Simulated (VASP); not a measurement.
# TaS2 in VASP: a series of runs, part 2 of 2

VASP 6.6.1.

### 3 Single point, PBE+D3(BJ)

This run uses another cell than the first one.

Contents of INCAR:

```
PREC = Accurate ; ENCUT = 400
EDIFF = 1E-6 ; ISMEAR = 0
SIGMA = 0.1 ; LREAL = F
LASPH = T ; NELM = 120
ALGO = Normal ; ISIF = 2
LWAVE = F ; LCHARG = F
LDIPOL = T ; IDIPOL = 3
DIPOL = 0.5 0.5 0.500 ; GGA = PE
IVDW = 12 ; NBANDS = 18
GGA_COMPAT = F ; NELMDL = -8
```

Contents of KPOINTS:

```
regular mesh
0
Gamma
  15 15 1
```

Contents of POSCAR:

```
TaS2
1.0
    3.3440000000      0.0000000000      0.0000000000
   -1.6720000000      2.8959889503      0.0000000000
    0.0000000000      0.0000000000     32.1803051422
S Ta
2 1
Direct
    0.6666666667      0.3333333333      0.4545529480
    0.3333333333      0.6666666667      0.5454470520
    0.0000000000      0.0000000000      0.5000000000
```

Potentials or basis: VASP PAW PBE potentials, release 64 (S, Ta_pv).

The run is started by

```bash
cat potpaw_PBE.64/S/POTCAR potpaw_PBE.64/Ta_pv/POTCAR > POTCAR
mpirun -np 1 vasp_std > vasp.out
```

OUTCAR:

```text
PREC = Accurate
   ENCUT = 400
   EDIFF = 1E-6
   ISMEAR = 0
   LREAL = F
   LASPH = T
   NELM = 120
   ISIF = 2
   GGA = PE
   IVDW = 12
   NELMDL = -8
 IVDW          = 12

 ion  position               nearest neighbor table
   1  0.667  0.333  0.455-   3 2.42   3 2.42   3 2.42
   2  0.333  0.667  0.545-   3 2.42   3 2.42   3 2.42
   3  0.000  0.000  0.500-   1 2.42   2 2.42   1 2.42   2 2.42   1 2.42   2 2.42

  LATTYP: Found a hexagonal cell.
 ALAT       =     3.3440000000
 C/A-ratio  =     9.6232969923

  Lattice vectors:

 A1 = (   3.3440000000,   0.0000000000,   0.0000000000)
 A2 = (  -1.6720000000,   2.8959889503,   0.0000000000)
 A3 = (   0.0000000000,   0.0000000000,  32.1803051422)

Analysis of symmetry for initial positions (statically):
=====================================================================
 Subroutine PRICEL returns:
 Original cell was already a primitive cell.

 Routine SETGRP: Setting up the symmetry group for a
 hexagonal supercell.

 Subroutine GETGRP returns: Found 12 space group operations
 (whereof 12 operations were pure point group operations)
 out of a pool of 24 trial point group operations.

The static configuration has the point symmetry D_3d.

Analysis of symmetry for dynamics (positions and initial velocities):
=====================================================================
 Subroutine PRICEL returns:
 Original cell was already a primitive cell.

 Routine SETGRP: Setting up the symmetry group for a
 hexagonal supercell.

 Subroutine GETGRP returns: Found 12 space group operations
 (whereof 12 operations were pure point group operations)
 out of a pool of 24 trial point group operations.

The dynamic configuration has the point symmetry D_3d.

 Subroutine INISYM returns: Found 12 space group operations
 (whereof 12 operations are pure point group operations),
 and found     1 'primitive' translations

[... 121 lines left out ...]
   GGA     = PE    functional components
   LHFCALC =     F    Hartree Fock is set to
   AEXX    =    0.0000 exact exchange contribution
   IVDW    =    12    specifies the selected vdW correction
   LEPSILON=     F    determine dielectric tensor
   LRPA    =     F    only Hartree local field effects (RPA)
 non-spin polarized calculation
 Gauss-broadening in eV      SIGMA  =   0.10
  energy-cutoff  :      400.00
  volume of cell :      311.64
 maximum number of plane-waves:      5763
 NGX is ok and might be reduce to    24

 number of electron      23.0000002 magnetization

 dipolmoment           0.000000      0.000000     -0.000000 electrons x Angstroem

 Free energy of the ion-electron system (eV)
  ---------------------------------------------------
  ext. energy  EPLUGINS =         0.00000000
  ---------------------------------------------------
  free energy    TOTEN  =       -23.02491985 eV

  energy without entropy =      -23.01616813  energy(sigma->0) =      -23.02054399

 E-fermi :  -3.0443     XC(G=0):  -2.2549

 val. band max:       -3.0577823049   @ k =   0.0000   0.0000   0.0000
 cond. band min:      -3.0334723017   @ k =   0.1333   0.0000   0.0000
 fundamental gap:      0.0243100032
 Fermi energy:        -3.0442675615

 k-point     1 :       0.0000    0.0000    0.0000
  band No.  band energies     occupation
      1     -38.3376      2.00000
      2     -38.3120      2.00000
      3     -38.3120      2.00000
      4     -18.0960      2.00000
      5     -16.3630      2.00000
      6      -9.4502      2.00000
[... 481 lines left out ...]
      5     -15.8624      2.00000
      6      -9.5196      2.00000
[... 10 lines left out ...]
     17       3.7029      0.00000
     18       3.8680      0.00000

 [... further k-points ...]

------------------------ aborting loop because EDIFF is reached ----------------------------------------

 vacuum level on the upper side and lower side of the slab       (xc-potential included)        -0.010        -0.010

 Edisp (eV)   -0.86960

 E8    (eV) :    -0.3973

  FORCE on cell =-STRESS in cart. coord.  units (eV):
  Direction    XX          YY          ZZ          XY          YZ          ZX
  --------------------------------------------------------------------------------------
  -------------------------------------------------------------------------------------
  Total       2.02534     2.02534     3.96112     0.00000    -0.00000    -0.00000
  in kB      10.41249    10.41249    20.36459     0.00000    -0.00000    -0.00000
  external pressure =       13.73 kB  Pullay stress =        0.00 kB

 VOLUME and BASIS-vectors are now :
 -----------------------------------------------------------------------------
  energy-cutoff  :      400.00
  volume of cell :      311.64
      direct lattice vectors                 reciprocal lattice vectors
     3.344000000  0.000000000  0.000000000     0.299043062  0.172652592  0.000000000
    -1.672000000  2.895988950  0.000000000     0.000000000  0.345305185  0.000000000
     0.000000000  0.000000000 32.180305142     0.000000000  0.000000000  0.031074907

 POSITION                                       TOTAL-FORCE (eV/Angst)
 -----------------------------------------------------------------------------------
      1.67200      0.96533     14.62765        -0.000000     -0.000000     -1.363830
     -0.00000      1.93066     17.55265         0.000000      0.000000      1.363830
      0.00000      0.00000     16.09015        -0.000000      0.000000      0.000000
 -----------------------------------------------------------------------------------
    total drift:                               -0.000000     -0.000000      0.000000

  FREE ENERGIE OF THE ION-ELECTRON SYSTEM (eV)
  ---------------------------------------------------
  free  energy   TOTEN  =       -23.8945245384 eV

  energy  without entropy=      -23.8857728233  energy(sigma->0) =      -23.89014868

 vacuum level on the upper side and lower side of the slab         1.944         1.944
```

stdout:

```text
POSCAR found type information on POSCAR S Ta
 POSCAR found :  2 types and       3 ions
 scaLAPACK will be used
 LDA part: xc-table for (Slater+PW92), standard interpolation
 POSCAR, INCAR and KPOINTS ok, starting setup
 FFT: planning ... GRIDC
 FFT: planning ... GRID_SOFT
 FFT: planning ... GRID
 WAVECAR not read
 entering main loop
```

Wall time 2.8 min (1 thread of Intel Xeon 8481C, shared host); peak memory 0.39 GiB.

What came out:

```yaml
Free_energy: -23.8945 eV
Largest_force: 1.364 eV/Å
Band_gap_on_the_k_mesh: zero (an odd number of electrons rules out a gap without spin polarisation)
Dispersion_energy_per_atom: -0.290 eV
```

Forces on the atoms (eV/Å):
```
S    0.000  0.000 -1.364
S    0.000  0.000  1.364
Ta   0.000  0.000  0.000
```

Caveat: spin-orbit coupling is left out, which moves the levels of the heavy elements; an odd number of electrons without spin polarisation forces a metal; a magnetic or distorted state may lie lower.

The gap in the log of VASP goes by the Fermi energy; the results here count the filled bands.